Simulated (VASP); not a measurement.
Here is a VASP 6.6.1 calculation.

INCAR

```
PREC     = Accurate       # precision mode
ENCUT    = 400            # plane-wave cutoff, eV
EDIFF    = 1E-6           # SCF threshold, eV
ISMEAR   = 0              # smearing method
SIGMA    = 0.05           # smearing width, eV
LREAL    = False          # projectors in reciprocal space
LASPH    = True           # aspherical terms in the spheres
NELM     = 200            # most SCF steps
ALGO     = Normal         # electronic algorithm
ISIF     = 2              # what is computed and relaxed
LWAVE    = False          # write WAVECAR
LCHARG   = False          # write CHGCAR
ISPIN    = 2              # spin polarisation
MAGMOM   = 0 0 0 0 0 0 0 0 0 0 0 0 0 0 0 0 0 0 0 0 0 0 0 0 0 0 0 0 0 # initial moments
LORBIT   = 11             # projections on sites
GGA      = PE             # functional
NBANDS   = 72             # bands
GGA_COMPAT= False        
NELMDL   = -8
```

Contents of KPOINTS:

```
regular mesh
0
Gamma
  2 2 1
```

The input POSCAR:

```
Si20H8Br
1.0
    7.6791800000      0.0000000000      0.0000000000
    0.0000000000      7.6791800000      0.0000000000
    0.0000000000      0.0000000000     19.2555000000
H Si Br
8 20 1
Direct
    0.4093920184      0.0000000000      0.0519332139
    0.0906079816      0.0000000000      0.0519332139
    0.9093920184      0.0000000000      0.0519332139
    0.5906079816      0.0000000000      0.0519332139
    0.4093920184      0.5000000000      0.0519332139
    0.0906079816      0.5000000000      0.0519332139
    0.9093920184      0.5000000000      0.0519332139
    0.5906079816      0.5000000000      0.0519332139
    0.2500000000      0.0000000000      0.0968814105
    0.7500000000      0.0000000000      0.0968814105
    0.2500000000      0.5000000000      0.0968814105
    0.7500000000      0.5000000000      0.0968814105
    0.2504043400      0.2518953847      0.1639267742
    0.7569779586      0.2500063809      0.1653160396
    0.2510097432      0.7511873664      0.1699899250
    0.7531835430      0.7505432872      0.1699581938
    0.0067649150      0.2474630104      0.2370253694
    0.5020701429      0.2546486734      0.2302156786
    0.0029677648      0.7571869653      0.2444868219
    0.5026940376      0.7562971567      0.2419532082
    0.0048286406      0.0122800872      0.3155956480
    0.5113949667      0.0194753867      0.3057041365
    0.0115654276      0.4985012723      0.3110904417
    0.4941648718      0.4966768587      0.3077257407
    0.2666472201      0.0989944239      0.3717183142
    0.7512192708      0.0895016135      0.3753852665
    0.2549316463      0.4100376603      0.3723131053
    0.7527147430      0.3800978750      0.3500523487
    0.3422223467      0.0194911436      0.4814090520
```

Potentials or basis: VASP PAW PBE potentials, release 64 (H, Si, Br).

Launch:

```bash
$ cat potpaw_PBE.64/H/POTCAR potpaw_PBE.64/Si/POTCAR potpaw_PBE.64/Br/POTCAR > POTCAR
$ mpirun -np 1 vasp_std > vasp.out
```

(1) Estimate the net moment.

(2) Estimate the largest force.

Answers

(1) 0.00 μB per cell.

(2) 0.661 eV/Å.

Caveat: the k points lie up to 0.41 Å⁻¹ apart.

The PBE single point behind this (29 atoms in its input) needed 12 min of wall time on one MPI rank of Intel Xeon 6975P-C (Granite Rapids). The host was shared with other jobs, which can slow a run.
